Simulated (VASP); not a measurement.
# Si30B (a cell with a defect) in VASP: single point with PBE

Aim: the single point of Si30B (a cell with a defect) with PBE.

Everything below comes from runs of VASP 6.6.1. Logs are shortened: lines on timing, memory, paths and dates and some standing lists are left out, and cuts for length are marked.

**1. The cell of the first run**

The cell holds a defect, 31 atoms: a = 9.474 Å, b = 9.474 Å, c = 9.474 Å, α = 109.47°, β = 109.47°, γ = 109.47°.

**2. Single point, PBE**

INCAR reads:

```
PREC = Accurate
ENCUT = 420
EDIFF = 1E-6
ISMEAR = -1
SIGMA = 0.01
LREAL = Auto
LASPH = True
NELM = 120
ALGO = Normal
ISIF = 2
LWAVE = False
LCHARG = False
GGA = PE
NELECT = 124.0
NBANDS = 82
GGA_COMPAT = False
```

KPOINTS reads:

```
Automatic mesh
0
Gamma
  1 1 1
  0.25 0.25 0.25
```

POSCAR reads:

```
Si30B
1.0
   -5.4697269700      5.4697269700      5.4697269700
    5.4697269700     -5.4697269700      5.4697269700
    5.4697269700      5.4697269700     -5.4697269700
Si B
30 1
Direct
    0.0085457648      0.0122577416      0.2564732221
    0.0002878571      0.2489946953     -0.0029112056
    0.0162522737      0.4987677657      0.7337607566
    0.0012913807      0.7443784712      0.4952575357
    0.2383266125     -0.0084544439     -0.0089132420
    0.2565004629      0.2533409817      0.7545110611
    0.2525014516      0.7513380508      0.2499475765
    0.4933434548     -0.0143327081      0.7393579281
    0.4960131493      0.2818971602      0.5061344040
    0.4955453014      0.5002638185      0.2814734645
    0.5024879697      0.7463434688      0.0026778302
    0.7488912193      0.0029229064      0.4987435415
    0.7432885631      0.2463096435      0.2429022522
    0.7527447024      0.4985531298     -0.0046118390
    0.7184554223      0.7281972248      0.7340327994
    0.0037191984      0.0022734224      0.5023503029
   -0.0004580667      0.2617620601      0.2496924449
    0.0075381276      0.5006352264     -0.0108404862
   -0.0172826725      0.7379395758      0.7375316030
    0.2565820941      0.0100461139      0.2544502692
    0.2558187105      0.2541205453      0.0082154923
    0.2824598026      0.5011741930      0.7277668560
    0.2423887897      0.7223543372      0.4860614642
    0.4914344015     -0.0092516501     -0.0079876016
    0.4982808127      0.2438059536      0.7426184199
    0.5008437377      0.7442826712      0.2537026999
    0.7475805506     -0.0063207908      0.7461221597
    0.7453535656      0.2564809921      0.4977218269
    0.7436749626      0.4982322728      0.2480733513
    0.7552763644      0.7563109681      0.0038689317
    0.4877086214      0.5100388950      0.5462407020
```

Potentials or basis: VASP PAW PBE potentials, release 64 (Si, B).

Launch:

```
> cat potpaw_PBE.64/Si/POTCAR potpaw_PBE.64/B/POTCAR > POTCAR
> mpirun -np 1 vasp_std > vasp.out
```

OUTCAR:

```text
PREC = Accurate
   ENCUT = 420
   EDIFF = 1E-6
   ISMEAR = -1
   LREAL = Auto
   LASPH = True
   NELM = 120
   ISIF = 2
   GGA = PE
   NELECT = 124.0

 ion  position               nearest neighbor table
   1  0.009  0.012  0.256-  20 2.36  16 2.38  30 2.41  17 2.41
   2  0.000  0.249  0.997-  17 2.36  21 2.37  18 2.39  27 2.40
   3  0.016  0.499  0.734-  19 2.38  28 2.38  18 2.44  22 2.53
   4  0.001  0.744  0.495-  29 2.37  19 2.38  23 2.39  16 2.41
   5  0.238  0.992  0.991-  21 2.38  20 2.38  24 2.40  19 2.41
   6  0.257  0.253  0.755-  25 2.36  22 2.39  16 2.39  21 2.40
[... 8 lines left out ...]
  15  0.718  0.728  0.734-  31 2.04  30 2.37  27 2.40  19 2.46
  16  0.004  0.002  0.502-   1 2.38   6 2.39  12 2.41   4 2.41
  17  1.000  0.262  0.250-   2 2.36  13 2.36   1 2.41
  18  0.008  0.501  0.989-   2 2.39   7 2.39  14 2.43   3 2.44
  19  0.983  0.738  0.738-   4 2.38   3 2.38   5 2.41  15 2.46
  20  0.257  0.010  0.254-   1 2.36   5 2.38   9 2.42   7 2.42
  21  0.256  0.254  0.008-   2 2.37   5 2.38   6 2.40  10 2.41
  22  0.282  0.501  0.728-  11 2.38   6 2.39   3 2.53
  23  0.242  0.722  0.486-   7 2.37   4 2.39   8 2.43
  24  0.491  0.991  0.992-   8 2.38  11 2.39  13 2.39   5 2.40
  25  0.498  0.244  0.743-   6 2.36   9 2.38  14 2.41   8 2.42
  26  0.501  0.744  0.254-   7 2.36  12 2.38  11 2.39  10 2.40
  27  0.748  0.994  0.746-   8 2.36  12 2.38  15 2.40   2 2.40
  28  0.745  0.256  0.498-  13 2.38   3 2.38  12 2.42   9 2.48
  29  0.744  0.498  0.248-  13 2.37   4 2.37  14 2.42  10 2.48
  30  0.755  0.756  0.004-  11 2.36  15 2.37   1 2.41  14 2.41
  31  0.488  0.510  0.546-  15 2.04   9 2.10  10 2.51

  LATTYP: Found a body centered cubic cell.
 ALAT       =    10.9394539400

  Lattice vectors:

 A1 = (  -5.4697269700,   5.4697269700,   5.4697269700)
 A2 = (   5.4697269700,  -5.4697269700,   5.4697269700)
 A3 = (   5.4697269700,   5.4697269700,  -5.4697269700)

Analysis of symmetry for initial positions (statically):
=====================================================================
 Subroutine PRICEL returns:
 Original cell was already a primitive cell.

 Routine SETGRP: Setting up the symmetry group for a
 body centered cubic supercell.

 Subroutine GETGRP returns: Found  1 space group operations
 (whereof  1 operations were pure point group operations)
 out of a pool of 48 trial point group operations.

The static configuration has the point symmetry C_1 .

Analysis of symmetry for dynamics (positions and initial velocities):
=====================================================================
 Subroutine PRICEL returns:
 Original cell was already a primitive cell.

 Routine SETGRP: Setting up the symmetry group for a
 body centered cubic supercell.

 Subroutine GETGRP returns: Found  1 space group operations
 (whereof  1 operations were pure point group operations)
 out of a pool of 48 trial point group operations.

The dynamic configuration has the point symmetry C_1 .

 Subroutine INISYM returns: Found  1 space group operations
 (whereof  1 operations are pure point group operations),
 and found     1 'primitive' translations

----------------------------------------------------------------------------------------

                                     Primitive cell

  volume of cell :     654.5713

  direct lattice vectors                    reciprocal lattice vectors
    -5.469726970  5.469726970  5.469726970     0.000000000  0.091412241  0.091412241
     5.469726970 -5.469726970  5.469726970     0.091412241  0.000000000  0.091412241
     5.469726970  5.469726970 -5.469726970     0.091412241  0.091412241  0.000000000

  length of vectors
     9.473845016  9.473845016  9.473845016     0.129276431  0.129276431  0.129276431

  position of ions in fractional coordinates (direct lattice)
     0.008545765  0.012257742  0.256473222
     0.000287857  0.248994695  0.997088794
     0.016252274  0.498767766  0.733760757
     0.001291381  0.744378471  0.495257536
     0.238326613  0.991545556  0.991086758
     0.256500463  0.253340982  0.754511061
[... 23 lines left out ...]
     0.755276364  0.756310968  0.003868932
     0.487708621  0.510038895  0.546240702

  ion indices of the primitive-cell ions
   primitive index   ion index
                 1           1
                 2           2
                 3           3
                 4           4
                 5           5
                 6           6
[... 23 lines left out ...]
                30          30
                31          31

----------------------------------------------------------------------------------------

 KPOINTS: Automatic mesh

Automatic generation of k-mesh.
 Grid dimensions read from file:
 generate k-points for:    1    1    1

 Generating k-lattice:

  Cartesian coordinates                     Fractional coordinates (reciprocal lattice)
     0.000000000  0.091412241  0.091412241     1.000000000  0.000000000  0.000000000
     0.091412241  0.000000000  0.091412241     0.000000000  1.000000000  0.000000000
     0.091412241  0.091412241  0.000000000     0.000000000  0.000000000  1.000000000

  Length of vectors
     0.129276431  0.129276431  0.129276431

  Shift w.r.t. Gamma in fractional coordinates (k-lattice)
     0.250000000  0.250000000  0.250000000

 Subroutine IBZKPT returns following result:
 ===========================================

 Found      1 irreducible k-points:

 Following reciprocal coordinates:
            Coordinates               Weight
  0.250000  0.250000  0.250000      2.000000
   k-points           NKPTS =      1   k-points in BZ     NKDIM =      1   number of bands    NBANDS=     82
   number of dos      NEDOS =    301   number of ions     NIONS =     31
   total plane-waves  NPLWV = 262144
   dimension x,y,z NGX =    64 NGY =   64 NGZ =   64
   dimension x,y,z NGXF=   128 NGYF=  128 NGZF=  128
   ions per type =              30   1
   NGX,Y,Z   is equivalent  to a cutoff of  11.23, 11.23, 11.23 a.u.
   NGXF,Y,Z  is equivalent  to a cutoff of  22.46, 22.46, 22.46 a.u.
 SYSTEM =  unknown system
   PREC   = accura    normal or accurate (medium, high low for compatibility)
   ISTART =      0    job   : 0-new  1-cont  2-samecut
   ICHARG =      2    charge: 1-file 2-atom 10-const
   ISPIN  =      1    spin polarized calculation?
   LNONCOLLINEAR =      F non collinear calculations
   LSORBIT =      F    spin-orbit coupling
   LASPH  =      T    aspherical Exc in radial PAW
   ENCUT  =  420.0 eV  30.87 Ry    5.56 a.u.  15.83 15.83 15.83*2*pi/ulx,y,z
   NELM   =    120;   NELMIN=  2; NELMDL= -5     # of ELM steps
   EDIFF  = 0.1E-05   stopping-criterion for ELM
   LREAL  =      T    real-space projection
   EDIFFG = 0.1E-04   stopping-criterion for IOM
   NSW    =      0    number of steps for IOM
   IBRION =     -1    ionic relax: 0-MD 1-quasi-New 2-CG
   NFREE  =      0    steps in history (QN), initial steepest desc. (CG)
   ISIF   =      2    stress and relaxation
   ISYM   =      2    0-nonsym 1-usesym 2-fastsym
   POTIM  = 0.5000    time-step for ionic-motion
   TEBEG  =    0.0;   TEEND  =   0.0 temperature during run
   PSTRESS=    0.0 pullay stress
   NELECT =     124.0000    total number of electrons
   NUPDOWN=      -1.0000    fix difference up-down
   EMIN   =  10.00;   EMAX   =-10.00  energy-range for DOS
   EFERMI =   0.00;   METHOD = LEGACY
   ISMEAR =    -1;   SIGMA  =   0.01  broadening in eV -4-tet -1-fermi 0-gaus
   EFERMI_NEDOS =   21; number of points for ismear=-14 and -15
   IALGO  =     38    algorithm
   IMIX   =      4    mixing-type and parameters
     AMIX     =   0.40;   BMIX     =  1.00
     AMIX_MAG =   1.60;   BMIX_MAG =  1.00
  volume/ion in A,a.u.               =      21.12       142.49
  Fermi-wavevector in a.u.,A,eV,Ry     =   0.940221  1.776759 12.027750  0.884015
  Thomas-Fermi vector in A             =   2.067611
   LORBIT       =      0    0 simple, 1 ext, 2 COOP (PROOUT), +10 PAW based schemes
   GGA     = PE    functional components
   LHFCALC =     F    Hartree Fock is set to
   AEXX    =    0.0000 exact exchange contribution
   IVDW    =     0    specifies the selected vdW correction
   LEPSILON=     F    determine dielectric tensor
   LRPA    =     F    only Hartree local field effects (RPA)
 non-spin polarized calculation
  energy-cutoff  :      420.00
  volume of cell :      654.57
 maximum number of plane-waves:     12788
 NGX is ok and might be reduce to    64
   NGX = 31   NGY = 31   NGZ = 31

 number of electron     123.9999999 magnetization

 Free energy of the ion-electron system (eV)
  ---------------------------------------------------
  ext. energy  EPLUGINS =         0.00000000
  ---------------------------------------------------
  free energy    TOTEN  =      -156.36817397 eV

  energy without entropy =     -156.36816955  energy(sigma->0) =     -156.36817176

 E-fermi :   5.5372     XC(G=0):  -9.1987

 val. band max:        5.4207549153   @ k =   0.2500   0.2500   0.2500
 cond. band min:       5.6536845821   @ k =   0.2500   0.2500   0.2500
 fundamental gap:      0.2329296668
 Fermi energy:         5.5372197238

 k-point     1 :       0.2500    0.2500    0.2500
  band No.  band energies     occupation
      1      -5.7693      2.00000
      2      -5.7387      2.00000
      3      -5.6913      2.00000
      4      -5.4765      2.00000
      5      -3.9786      2.00000
      6      -3.9665      2.00000
[... 66 lines left out ...]
     73       6.9104      0.00000
     74       6.9301      0.00000
 [bands above 74 left out]

------------------------ aborting loop because EDIFF is reached ----------------------------------------

  FORCE on cell =-STRESS in cart. coord.  units (eV):
  Direction    XX          YY          ZZ          XY          YZ          ZX
  --------------------------------------------------------------------------------------
  -------------------------------------------------------------------------------------
  Total       -9.6383862      5.8827950     -8.9242353      1.6188447     -0.0727182      0.6270310
  in kB      -23.5916312     14.3991668    -21.8436224      3.9624047     -0.1779904      1.5347678
  external PRESSURE =     -10.3453623 kB  Pullay stress =       0.0000000 kB

 VOLUME and BASIS-vectors are now :
 -----------------------------------------------------------------------------
  energy-cutoff  :      420.00
  volume of cell :      654.57
      direct lattice vectors                 reciprocal lattice vectors
    -5.469726970  5.469726970  5.469726970     0.000000000  0.091412241  0.091412241
     5.469726970 -5.469726970  5.469726970     0.091412241  0.000000000  0.091412241
     5.469726970  5.469726970 -5.469726970     0.091412241  0.091412241  0.000000000

 POSITION                                       TOTAL-FORCE (eV/Angst)
 -----------------------------------------------------------------------------------
      1.42314      1.38254     -1.28905         0.083276     -0.007309      0.045884
      6.81416      4.09344     -4.09030        -0.020782     -0.056556     -0.010188
      6.65270      1.37424     -1.19645         0.026210      0.027665     -0.020118
      6.77341     -1.35556      1.36969         0.126271     -0.120429     -0.018780
      9.54088      1.30107      1.30609         0.039795      0.036092      0.047415
      4.10969      4.14425     -1.33828         0.063966      0.015201     -0.017258
[... 23 lines left out ...]
      0.02682      0.01550      8.24681         0.031936     -0.025501      0.011880
      3.10993      2.86565      2.46962        -1.467051      0.374998      0.678929
 -----------------------------------------------------------------------------------
    total drift:                               -0.000915     -0.004122     -0.003378

  FREE ENERGIE OF THE ION-ELECTRON SYSTEM (eV)
  ---------------------------------------------------
  free  energy   TOTEN  =      -156.3681739734 eV

  energy  without entropy=     -156.3681695473  energy(sigma->0) =     -156.36817176
```

It took 2 min on 1 thread of Intel Xeon (Emerald Rapids), shared host; peak memory 0.53 GiB.

What came out:

| Property | Result |
| --- | --- |
| Free energy | -156.3682 eV |
| Largest force | 1.659 eV/Å |

Forces on the atoms (eV/Å):
```
Si   0.083 -0.007  0.046
Si  -0.021 -0.057 -0.010
Si   0.026  0.028 -0.020
Si   0.126 -0.120 -0.019
Si   0.040  0.036  0.047
Si   0.064  0.015 -0.017
Si   0.042 -0.091  0.030
Si  -0.043  0.012 -0.104
Si   0.026  0.116 -0.007
Si   0.376  0.073 -0.326
Si  -0.016 -0.013 -0.029
Si   0.022 -0.033 -0.013
Si   0.054 -0.021 -0.025
Si   0.095  0.015 -0.087
Si  -0.124  0.195  0.145
Si   0.083 -0.044  0.008
Si   0.067 -0.131  0.071
Si   0.047 -0.022 -0.041
Si   0.031  0.103  0.088
Si   0.065 -0.010  0.046
Si   0.085  0.025 -0.025
Si  -0.019 -0.061 -0.030
Si   0.141 -0.379 -0.084
Si   0.003  0.024 -0.016
Si   0.007  0.021 -0.067
Si   0.018 -0.015 -0.042
Si  -0.046 -0.018 -0.056
Si   0.019  0.035 -0.010
Si   0.183 -0.024 -0.144
Si   0.032 -0.026  0.012
B   -1.467  0.375  0.679
```

Levels at points of the mesh, in eV from the Fermi level:
```tsv
k point	band 60	band 61	band 62	band 63	band 64	band 65
(0.25, 0.25, 0.25)	-0.93	-0.85	-0.12	0.12	0.48	0.95
```

Caveat: the k points lie up to 0.81 Å⁻¹ apart, too coarse for converged energies, forces and pressures; the cell carries a net charge on a neutralising background, which shifts energy and pressure; the cell is charged against a uniform background, so pressure and absolute levels hang on convention.
